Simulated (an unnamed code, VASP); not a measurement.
## One calculation of BAs, two programs

```
CELL_PARAMETERS angstrom
3.36571 0.00000 0.00000
-1.68285 2.91479 0.00000
0.00000 0.00000 24.60000
ATOMIC_POSITIONS crystal
B 0.33333 0.66667 0.33333
As 0.66667 0.33333 0.33334
```

Alike in both runs: task single point; functional r2SCAN; k mesh 6 × 6 × 1; no spin polarisation.

|  | VASP | unnamed code |
| --- | --- | --- |
| version | VASP 6.6.1 | unnamed code |
| potentials or method | VASP PAW PBE potentials, release 64 (B, As) | plane waves, PAW |
| plane-wave cutoff (eV) | 460 | 500 |
| occupations | gaussian, width 0.01 eV | fixed |
| valence electrons in the cell | 8 | 18 |

|  | VASP | unnamed code | unnamed code less VASP |
| --- | --- | --- | --- |
| gap on the k mesh at the Fermi level (eV) | 0.97 | 0.97 | -0.003 |

VASP's potentials were made for PBE, not for r2SCAN. VASP's potentials hold 8 valence electrons a cell and the unnamed code's 18, so a difference there can come from the potentials and not from the codes. The unnamed code's warnings: structure snapped to symmetry.

Time and hardware:

- unnamed code: 2.6 s of wall time on 4 threads of an Arm Neoverse V1, started by `dft run input.yaml --threads 4 --pin off --max-ram 4608MiB --backend cpu --events-out ev --progress --plain --runs-dir out`.

Each time is that of a single run on a shared host, so it is rough. A time includes anything else that the run computed. The unnamed code was a development build.
